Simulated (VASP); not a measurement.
# B2P5 in VASP: a series of runs, part 2 of 3

VASP 6.6.1. Earlier steps stand in the parts before.

### Step 3. Single point, PBE

This run uses another cell than the first one, of 13.18 Å³/atom.

File INCAR:

```
SYSTEM = B2P5
ALGO = Normal
EDIFF = 1E-6
ENCUT = 500
GGA = PE
GGA_COMPAT = .False.
ISIF = 2
ISMEAR = 0
LASPH = .True.
LCHARG = .False.
LREAL = .False.
LWAVE = .False.
NBANDS = 24
NELM = 120
PREC = Accurate
SIGMA = 0.2
```

File KPOINTS:

```
k-points
0
Gamma
  4 4 3
  0 0 0
```

File POSCAR:

```
B2P5
1.0
    4.4007843472     -0.0000000029      0.0000000000
   -2.2003921711      3.8111910427      0.0000000000
    0.0000000000      0.0000000000      5.5028037007
B P
2 5
Direct
    0.0000000000      0.0000000000      0.9911469686
    0.0000000000      0.0000000000      0.6903898191
    0.3333333333      0.6666666667      0.6287525599
    0.6666666667      0.3333333333      0.6287525599
    0.3333333333      0.6666666667      0.0538390333
    0.6666666667      0.3333333333      0.0538390333
    0.0000000000      0.0000000000      0.3408100060
```

Potentials or basis: VASP PAW PBE potentials, release 64 (B, P).

Command:

```console
> cat potpaw_PBE.64/B/POTCAR potpaw_PBE.64/P/POTCAR > POTCAR
> mpirun -np 1 vasp_std > vasp.out
```

OUTCAR:

```text
SYSTEM = B2P5
   EDIFF = 1E-6
   ENCUT = 500
   GGA = PE
   ISIF = 2
   ISMEAR = 0
   LASPH = .True.
   LREAL = .False.
   NELM = 120
   PREC = Accurate

 ion  position               nearest neighbor table
   1  0.000  0.000  0.991-   2 1.66   7 1.92   6 2.56   5 2.56   6 2.56   5 2.56   6 2.56   5 2.56

   2  0.000  0.000  0.690-   1 1.66   7 1.92   4 2.56   3 2.56   4 2.56   3 2.56   4 2.56   3 2.56

   3  0.333  0.667  0.629-   5 2.34   4 2.54   4 2.54   4 2.54   2 2.56   2 2.56   2 2.56
   4  0.667  0.333  0.629-   6 2.34   3 2.54   3 2.54   3 2.54   2 2.56   2 2.56   2 2.56
   5  0.333  0.667  0.054-   3 2.34   6 2.54   6 2.54   6 2.54   1 2.56   1 2.56   1 2.56
   6  0.667  0.333  0.054-   4 2.34   5 2.54   5 2.54   5 2.54   1 2.56   1 2.56   1 2.56
   7  0.000  0.000  0.341-   2 1.92   1 1.92

  LATTYP: Found a hexagonal cell.
 ALAT       =     4.4007843472
 C/A-ratio  =     1.2504143049

  Lattice vectors:

 A1 = (   4.4007843472,  -0.0000000029,   0.0000000000)
 A2 = (  -2.2003921711,   3.8111910427,   0.0000000000)
 A3 = (   0.0000000000,   0.0000000000,   5.5028037007)

Analysis of symmetry for initial positions (statically):
=====================================================================
 Subroutine PRICEL returns:
 Original cell was already a primitive cell.

 Routine SETGRP: Setting up the symmetry group for a
 hexagonal supercell.

 Subroutine GETGRP returns: Found 12 space group operations
 (whereof 12 operations were pure point group operations)
 out of a pool of 24 trial point group operations.

The static configuration has the point symmetry C_6v.

Analysis of symmetry for dynamics (positions and initial velocities):
=====================================================================
 Subroutine PRICEL returns:
 Original cell was already a primitive cell.

 Routine SETGRP: Setting up the symmetry group for a
 hexagonal supercell.

 Subroutine GETGRP returns: Found 12 space group operations
 (whereof 12 operations were pure point group operations)
 out of a pool of 24 trial point group operations.

The dynamic configuration has the point symmetry C_6v.

 Subroutine INISYM returns: Found 12 space group operations
 (whereof 12 operations are pure point group operations),
 and found     1 'primitive' translations

----------------------------------------------------------------------------------------

                                     Primitive cell

  volume of cell :      92.2943

  direct lattice vectors                    reciprocal lattice vectors
     4.400784347 -0.000000003  0.000000000     0.227232221  0.131192584  0.000000000
    -2.200392171  3.811191043  0.000000000     0.000000000  0.262385168  0.000000000
     0.000000000  0.000000000  5.502803701     0.000000000  0.000000000  0.181725545

  length of vectors
     4.400784347  4.400784347  5.502803701     0.262385168  0.262385168  0.181725545

  position of ions in fractional coordinates (direct lattice)
     0.000000000  0.000000000  0.991146969
     0.000000000  0.000000000  0.690389819
     0.333333333  0.666666667  0.628752560
     0.666666667  0.333333333  0.628752560
     0.333333333  0.666666667  0.053839033
     0.666666667  0.333333333  0.053839033
[... 39 lines left out ...]
            Coordinates               Weight
  0.000000  0.000000  0.000000      1.000000
  0.250000  0.000000  0.000000      6.000000
  0.500000  0.000000  0.000000      3.000000
  0.250000  0.250000  0.000000      6.000000
  0.000000  0.000000  0.333333      2.000000
  0.250000  0.000000  0.333333     12.000000
  0.500000  0.000000  0.333333      6.000000
  0.250000  0.250000  0.333333     12.000000
   k-points           NKPTS =      8   k-points in BZ     NKDIM =      8   number of bands    NBANDS=     24
   number of dos      NEDOS =    301   number of ions     NIONS =      7
   total plane-waves  NPLWV =  40960
   dimension x,y,z NGX =    32 NGY =   32 NGZ =   40
   dimension x,y,z NGXF=    64 NGYF=   64 NGZF=   80
   ions per type =               2   5
   NGX,Y,Z   is equivalent  to a cutoff of  12.09, 12.09, 12.08 a.u.
   NGXF,Y,Z  is equivalent  to a cutoff of  24.18, 24.18, 24.17 a.u.
 SYSTEM =  B2P5
   PREC   = accura    normal or accurate (medium, high low for compatibility)
   ISTART =      0    job   : 0-new  1-cont  2-samecut
   ICHARG =      2    charge: 1-file 2-atom 10-const
   ISPIN  =      1    spin polarized calculation?
   LNONCOLLINEAR =      F non collinear calculations
   LSORBIT =      F    spin-orbit coupling
   LASPH  =      T    aspherical Exc in radial PAW
   ENCUT  =  500.0 eV  36.75 Ry    6.06 a.u.   8.02  8.02 10.03*2*pi/ulx,y,z
   NELM   =    120;   NELMIN=  2; NELMDL= -5     # of ELM steps
   EDIFF  = 0.1E-05   stopping-criterion for ELM
   LREAL  =      F    real-space projection
   EDIFFG = 0.1E-04   stopping-criterion for IOM
   NSW    =      0    number of steps for IOM
   IBRION =     -1    ionic relax: 0-MD 1-quasi-New 2-CG
   NFREE  =      0    steps in history (QN), initial steepest desc. (CG)
   ISIF   =      2    stress and relaxation
   ISYM   =      2    0-nonsym 1-usesym 2-fastsym
   POTIM  = 0.5000    time-step for ionic-motion
   TEBEG  =    0.0;   TEEND  =   0.0 temperature during run
   PSTRESS=    0.0 pullay stress
   NELECT =      31.0000    total number of electrons
   NUPDOWN=      -1.0000    fix difference up-down
   EMIN   =  10.00;   EMAX   =-10.00  energy-range for DOS
   EFERMI =   0.00;   METHOD = LEGACY
   ISMEAR =     0;   SIGMA  =   0.20  broadening in eV -4-tet -1-fermi 0-gaus
   EFERMI_NEDOS =   21; number of points for ismear=-14 and -15
   IALGO  =     38    algorithm
   IMIX   =      4    mixing-type and parameters
     AMIX     =   0.40;   BMIX     =  1.00
     AMIX_MAG =   1.60;   BMIX_MAG =  1.00
  volume/ion in A,a.u.               =      13.18        88.98
  Fermi-wavevector in a.u.,A,eV,Ry     =   1.137987  2.150483 17.619726  1.295013
  Thomas-Fermi vector in A             =   2.274691
   LORBIT       =      0    0 simple, 1 ext, 2 COOP (PROOUT), +10 PAW based schemes
   GGA     = PE    functional components
   LHFCALC =     F    Hartree Fock is set to
   AEXX    =    0.0000 exact exchange contribution
   IVDW    =     0    specifies the selected vdW correction
   LEPSILON=     F    determine dielectric tensor
   LRPA    =     F    only Hartree local field effects (RPA)
 non-spin polarized calculation
 Gauss-broadening in eV      SIGMA  =   0.20
  energy-cutoff  :      500.00
  volume of cell :       92.29
 maximum number of plane-waves:      2348
   NGX = 17   NGY = 17   NGZ = 21

 number of electron      31.0000000 magnetization

 Free energy of the ion-electron system (eV)
  ---------------------------------------------------
  ext. energy  EPLUGINS =         0.00000000
  ---------------------------------------------------
  free energy    TOTEN  =       -34.21089726 eV

  energy without entropy =      -34.16223056  energy(sigma->0) =      -34.18656391

 E-fermi :   8.3557     XC(G=0): -11.2270

 val. band max:        8.3178837832   @ k =   0.0000   0.0000   0.3333
 cond. band min:       8.4147655920   @ k =   0.0000   0.0000   0.0000
 fundamental gap:      0.0968818088
 Fermi energy:         8.3556824212

 k-point     1 :       0.0000    0.0000    0.0000
  band No.  band energies     occupation
      1      -7.5032      2.00000
      2      -3.9644      2.00000
      3      -2.6836      2.00000
      4      -0.2236      2.00000
      5       1.2403      2.00000
      6       3.0031      2.00000
[... 205 lines left out ...]
     23      12.8020      0.00000
     24      13.0836      0.00000

------------------------ aborting loop because EDIFF is reached ----------------------------------------

  FORCE on cell =-STRESS in cart. coord.  units (eV):
  Direction    XX          YY          ZZ          XY          YZ          ZX
  --------------------------------------------------------------------------------------
  -------------------------------------------------------------------------------------
  Total       -0.1513806     -0.1513806     -0.2113619      0.0000000     -0.0000000      0.0000000
  in kB       -2.6278828     -2.6278828     -3.6691239      0.0000000     -0.0000000      0.0000000
  external PRESSURE =      -2.9749632 kB  Pullay stress =       0.0000000 kB

 VOLUME and BASIS-vectors are now :
 -----------------------------------------------------------------------------
  energy-cutoff  :      500.00
  volume of cell :       92.29
      direct lattice vectors                 reciprocal lattice vectors
     4.400784347 -0.000000003  0.000000000     0.227232221  0.131192584  0.000000000
    -2.200392171  3.811191043  0.000000000     0.000000000  0.262385168  0.000000000
     0.000000000  0.000000000  5.502803701     0.000000000  0.000000000  0.181725545

 POSITION                                       TOTAL-FORCE (eV/Angst)
 -----------------------------------------------------------------------------------
      0.00000      0.00000      5.45409         0.000000      0.000000     -0.027983
      0.00000      0.00000      3.79908        -0.000000      0.000000      0.041076
      0.00000      2.54079      3.45990        -0.000000      0.000000      0.045551
      2.20039      1.27040      3.45990        -0.000000     -0.000000      0.045551
      0.00000      2.54079      0.29627        -0.000000      0.000000     -0.050361
      2.20039      1.27040      0.29627         0.000000     -0.000000     -0.050361
      0.00000      0.00000      1.87541         0.000000      0.000000     -0.003474
 -----------------------------------------------------------------------------------
    total drift:                               -0.000000     -0.000000     -0.000152

  FREE ENERGIE OF THE ION-ELECTRON SYSTEM (eV)
  ---------------------------------------------------
  free  energy   TOTEN  =       -34.2108972591 eV

  energy  without entropy=      -34.1622305553  energy(sigma->0) =      -34.18656391
```

It took 13 s on 1 thread of Intel Xeon 8481C, shared host; peak memory 0.19 GiB.

Results:

```
Free energy            : -34.2109 eV
Pressure               : -0.3 GPa
Largest force          : 0.050 eV/Å
Band gap on the k mesh : zero (an odd number of electrons rules out a gap without spin polarisation)
```

Forces on the atoms (eV/Å):
```
B    0.000  0.000 -0.028
B    0.000  0.000  0.041
P    0.000  0.000  0.046
P    0.000  0.000  0.046
P    0.000  0.000 -0.050
P    0.000  0.000 -0.050
P    0.000  0.000 -0.003
```

Caveat: the k points lie up to 0.41 Å⁻¹ apart, too coarse for converged energies and pressures of a metal; an odd number of electrons without spin polarisation forces a metal; a magnetic or distorted state may lie lower.

[end of part 2 of 3]

The gap in the log of VASP goes by the Fermi energy; the results here count the filled bands.